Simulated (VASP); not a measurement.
Set up this calculation in VASP 6.6.1, as the native input.

```yaml
Task: single point
Functional: PBE
Dispersion: D3(BJ)
Potentials_or_basis: VASP PAW PBE potentials, release 64 (C, H)
Cutoff: 520 eV
k_mesh: 6 × 7 × 1
Occupations: gaussian, width 0.05 eV
Spin: collinear spin
Starting_moments: "[0.0, 0.0, 0.0, 0.0, 0.0, 0.0, 0.0, 0.0, 0.0, 0.0, 0.0, 0.0, 1.0] μB"
Dipole_correction: yes
Further_INCAR_settings: ALGO = Normal; EDIFF = 1e-07; NBANDS = 40
```

The structure of HC12 lies in POSCAR:

```
HC12
1.0
    4.9311586502      0.0000000000      0.0000000000
    0.0000000000      4.0098697767      0.0000000000
    0.0000000000      0.0000000000     21.6014232414
C H
12 1
Direct
    0.2500000000      0.3776970832      0.1851729840
    0.7500000000      0.3776970832      0.1851729840
    0.0000000000      0.4720802753      0.2130426460
    0.5000000000      0.4720802753      0.2130426460
    0.0000000000      0.6609562027      0.2688143161
    0.5000000000      0.6609562027      0.2688143161
    0.2500000000      0.7503681903      0.2962457608
    0.7500000000      0.7503681903      0.2962457608
    0.2500000000      0.9412921293      0.3552728042
    0.7500000000      0.9412921293      0.3552728042
    0.0000000000      0.0234303656      0.3796705036
    0.5000000000      0.0234303656      0.3796705036
    0.0833333333      0.0234303656      0.5231795662
```

These files were run (other wordings do the same):

INCAR

```
SYSTEM = HC12
ALGO = Normal
DIPOL = 0.5 0.5 0.302
EDIFF = 1E-7
ENCUT = 520
GGA = PE
IDIPOL = 3
ISIF = 2
ISMEAR = 0
ISPIN = 2
IVDW = 12
KPAR = 4
LASPH = .True.
LCHARG = .False.
LDIPOL = .True.
LORBIT = 11
LREAL = .False.
LWAVE = .False.
MAGMOM = 0 0 0 0 0 0 0 0 0 0 0 0 1
NBANDS = 40
NELM = 150
PREC = Accurate
SIGMA = 0.05
```

KPOINTS

```
k-points
0
Gamma
  6 7 1
  0 0 0
```

Potentials or basis: VASP PAW PBE potentials, release 64 (C, H).

Run with:

```console
$ cat potpaw_PBE.64/C/POTCAR potpaw_PBE.64/H/POTCAR > POTCAR
$ mpirun -np 4 vasp_std > vasp.out
```

It gave:

- Largest force: 3.584 eV/Å
- Net moment: 1.05 μB per cell
- Site moments: C -0.33, +0.55, -0.02, -0.03, +0.05, +0.02, -0.05, +0.03, -0.53, +0.35 (each value once); H +0.37 μB
- Valence electrons inside the program's atomic spheres: C 2.44, 2.43, 2.63, 2.65, 2.61, 2.51 (each value once); H 0.38
- Dispersion energy per atom: -0.101 eV

Caveat: a moment this small can come from the mesh or the smearing.

It took 12 min on 4 MPI ranks on Oxide Virtual Turin-like Processor (shared host), peak memory 0.97 GiB a rank.
